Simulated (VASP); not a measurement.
A run of VASP 6.6.1 is set up as follows.

File INCAR:

```
SYSTEM = Pb
  PREC = Accurate
  ENCUT = 600
  EDIFF = 1E-7
  ISMEAR = 0
  SIGMA = 0.1
  LREAL = .False.
  LASPH = .True.
  NELM = 100
  ALGO = Normal
  ISIF = 3
  LWAVE = .False.
  LCHARG = .False.
  GGA = PE
  IBRION = 2
  NSW = 80
  EDIFFG = -0.05
```

File KPOINTS:

```
Automatic mesh
0
Gamma
  8 8 8
  0 0 0
```

POSCAR

```
Pb
1.0
    0.0000000000      1.9818218788      1.9818218788
    1.9818218788      0.0000000000      1.9818218788
    1.9818218788      1.9818218788      0.0000000000
Pb
1
Direct
    0.0000000000      0.0000000000      0.0000000000
```

Potentials or basis: VASP PAW PBE potentials, release 64 (Pb_d).

Command:

```console
$ cat potpaw_PBE.64/Pb_d/POTCAR > POTCAR
$ mpirun -np 1 vasp_std > vasp.out
```

Q: Estimate the space group after relaxing (to 0.1 Å).

A: Fm-3m (No. 225).

Q: Predict the relaxed cell.

A: a = 3.561 Å, b = 3.561 Å, c = 3.561 Å, α = 60.00°, β = 60.00°, γ = 60.00°.

Q: What does it give for the relaxed volume?

A: 31.93 Å³/atom.

Q: Estimate the band gap on the k mesh.

A: Zero (bands 7 and 8 overlap by 8.29 eV).

Final structure:
```
Pb
1.0
     0.00000    2.51803    2.51803
     2.51803    0.00000    2.51803
     2.51803    2.51803    0.00000
Pb
1
Cartesian
  0.0000 0.0000 0.0000
```

Caveat: the volume moved by over 15 % at a fixed basis, so the end points are rough; spin-orbit coupling is left out, which moves the levels of the heavy elements.

Run time: the PBE cell relaxation behind this took 35 s of wall time on one MPI rank of Intel Xeon Platinum 8259CL (Skylake/Cascade Lake). The host was shared with other jobs, which can slow a run.
